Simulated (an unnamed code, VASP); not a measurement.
One calculation of Ag, two programs

INCAR

```
PREC = Accurate ; ENCUT = 520
EDIFF = 1E-7 ; ISMEAR = 0
SIGMA = 0.15 ; LREAL = F
LASPH = T ; NELM = 60
ALGO = Fast ; ISIF = 2
LWAVE = F ; LCHARG = F
GGA = PE ; NBANDS = 12
```

Contents of KPOINTS:

```
Automatic mesh
0
Gamma
  20 20 20
```

The input POSCAR:

```
Ag
1.0
    0.0000000000      2.0737465000      1.9818070000
    2.0737465000      0.0000000000      1.9818070000
    2.0737465000      2.0737465000      0.0000000000
Ag
1
Direct
    0.0000000000      0.0000000000      0.0000000000
```

Input for the unnamed code:

```yaml
crystal:
  lattice:
    - [0.0, 2.0737465, 1.981807]
    - [2.0737465, 0.0, 1.981807]
    - [2.0737465, 2.0737465, 0.0]
  atoms:
    - { symbol: Ag, position: [0.0, 0.0, 0.0] }
basis:
  ecutwfc: 420
kpoints:
  mp_grid: { grid: [20, 20, 20] }
hamiltonian:
  xc: pbe
scf:
  occupations: { method: gaussian, width: 0.15 }
output:
  forces: true
  stress: true
  eigenvalues: true
```

Change from the starting cell: strain +0.015 along x and y, -0.030 along z, atoms carried along.

Alike in both runs: task single point; functional PBE; k mesh 20 × 20 × 20; occupations gaussian, width 0.15 eV; no spin polarisation.

```csv
,VASP,unnamed code
version,VASP 6.6.1,unnamed code
potentials or method,"VASP PAW PBE potentials, release 64 (Ag)","scalar-relativistic, plane waves, PAW"
plane-wave cutoff (eV),520,420
valence electrons in the cell,11,19
```

The unnamed code gave:

* gap on the k mesh at the Fermi level (eV): none
* pressure (GPa): 4.8
* traceless stress, the component that is largest in VASP (GPa): 1.08

**Question.** What did VASP give for the same quantities?

**Answer.** gap on the k mesh at the Fermi level (eV): none; pressure (GPa): 4.7; traceless stress, the component that is largest in VASP (GPa): 1.08.

A gap of «none» marks a metal or a gap that the smearing closes. VASP's potentials hold 11 valence electrons a cell and the unnamed code's 19, so a difference there can come from the potentials and not from the codes.

How long it took:

|  | unnamed code | VASP |
| --- | --- | --- |
| wall time | 7.1 s | not given |
| run on | 1 thread | 1 core |
| processor | Intel Xeon Platinum 8259CL (Skylake/Cascade Lake) | Intel Xeon 6975P-C (Granite Rapids) |
| launch command | `dft run input.yaml --threads 1 --pin off --max-ram 2560MiB --backend cpu --events-out ev --progress --plain --runs-dir out` | `mpirun -np 1 vasp_std > vasp.out` |

Each run was timed once on a shared host, so it is rough. A time includes anything else that the run computed. The unnamed code was a development build. These times show the scale of the cost.
